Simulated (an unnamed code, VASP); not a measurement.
**One calculation of Mo, two programs**

File INCAR:

```
ALGO = Normal
EDIFF = 1E-6
EDIFFG = -0.005
ENCUT = 600
GGA = PS
IBRION = 2
ISIF = 3
ISMEAR = -1
LASPH = T
LCHARG = F
LREAL = F
LWAVE = F
NELM = 80
NSW = 60
PREC = Accurate
SIGMA = 0.08
```

Contents of KPOINTS:

```
k-points
0
Gamma
  19 19 19
```

Contents of POSCAR:

```
Mo
1.0
   -1.5733879534      1.5733879534      1.5733879534
    1.5733879534     -1.5733879534      1.5733879534
    1.5733879534      1.5733879534     -1.5733879534
Mo
1
Direct
    0.0000000000      0.0000000000      0.0000000000
```

Input for the unnamed code:

```yaml
crystal:
  lattice:
    - [-1.5733879534, 1.5733879534, 1.5733879534]
    - [1.5733879534, -1.5733879534, 1.5733879534]
    - [1.5733879534, 1.5733879534, -1.5733879534]
  atoms:
    - { symbol: Mo, position: [0.0, 0.0, 0.0] }
kpoints:
  mp_grid: { grid: [19, 19, 19] }
scf:
  occupations: { method: fermi_dirac, width: 0.08 }
hamiltonian:
  xc: pbesol
  pseudopotentials: { kind: paw }
output:
  forces: true
  stress: true
relax:
  f_tol: 0.005
  max_steps: 40
  cell: {}
```

Alike in both runs: task relaxation of cell and atoms; functional PBEsol; k mesh 19 × 19 × 19; occupations fermi-dirac, width 0.08 eV; no spin polarisation.

|  | VASP | unnamed code |
| --- | --- | --- |
| version | VASP 6.6.1 | unnamed code |
| potentials or method | VASP PAW PBE potentials, release 64 (Mo_sv) | PAW with the unnamed code's default frozen-core files, scalar-relativistic |
| plane-wave cutoff (eV) | 600 | 420 |
| valence electrons in the cell | 14 | 14 |

```csv
,VASP,unnamed code,unnamed code less VASP
relaxed volume (Å³/atom),15.35,15.32,-0.024
relaxed length of the cell vector where the two differ most in proportion (Å),2.712,2.710,-0.0014
```

VASP's potentials were made for PBE, not for PBEsol.

Wall times: unnamed code, 2.5 s on 2 threads of Intel Xeon 6975P-C (Granite Rapids). The times give a sense of scale, and aren't a controlled comparison. The hosts were shared, and the unnamed code was a development build.
